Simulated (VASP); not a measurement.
Write the native input for VASP 6.6.1 that does the following.

* Task: single point
* Functional: PBE
* Dispersion: D3(BJ)
* Potentials or basis: VASP PAW PBE potentials, release 64 (Ta_pv, N)
* Cutoff: 520 eV
* k mesh: 12 × 12 × 1
* Occupations: gaussian, width 0.1 eV
* Spin: no spin polarisation
* Dipole correction: yes
* Further INCAR settings: ALGO = Normal; EDIFF = 1e-06; NBANDS = 36; NELMDL = -8

The structure of Ta2N lies in POSCAR:

```
Ta2N
1.0
    3.0708587578      0.0000000000      0.0000000000
   -1.5354293789      2.6594416957      0.0000000000
    0.0000000000      0.0000000000     22.2140393041
Ta N
4 2
Direct
    0.3333333333      0.6666666667      0.3086795498
    0.6666666667      0.3333333333      0.2025745943
    0.5000000000      1.3333333333      0.5858474961
    0.8333333333      1.0000000000      0.4797425406
    0.0000000000      0.0000000000      0.2556270721
    0.1666666667      0.6666666667      0.5327950183
```

This cell differs from its parent crystal: layers slid over each other.

These files were run (other wordings do the same):

INCAR

```
SYSTEM = Ta2N
  ALGO = Normal
  DIPOL = 0.5 0.5 0.394
  EDIFF = 1E-6
  ENCUT = 520
  GGA = PE
  GGA_COMPAT = .FALSE.
  IDIPOL = 3
  ISIF = 2
  ISMEAR = 0
  IVDW = 12
  LASPH = .TRUE.
  LCHARG = .FALSE.
  LDIPOL = .TRUE.
  LREAL = .FALSE.
  LWAVE = .FALSE.
  NBANDS = 36
  NELM = 120
  NELMDL = -8
  PREC = Accurate
  SIGMA = 0.1
```

KPOINTS

```
k-points
0
G
  12 12 1
  0 0 0
```

Potentials or basis: VASP PAW PBE potentials, release 64 (Ta_pv, N).

Command:

```sh
$ cat potpaw_PBE.64/Ta_pv/POTCAR potpaw_PBE.64/N/POTCAR > POTCAR
$ mpirun -np 1 vasp_std > vasp.out
```

It gave:

* Largest force: 1.390 eV/Å
* Band gap on the k mesh: zero (bands 27 and 28 overlap by 1.73 eV)
* Dispersion energy per atom: -0.349 eV

Caveat: the cell differs from its parent crystal (layers slid over each other); spin-orbit coupling is left out, which moves the levels of the heavy elements.

It took 21 min on 1 thread of Oxide Virtual Turin-like Processor, with other jobs on the host, peak memory 0.52 GiB.
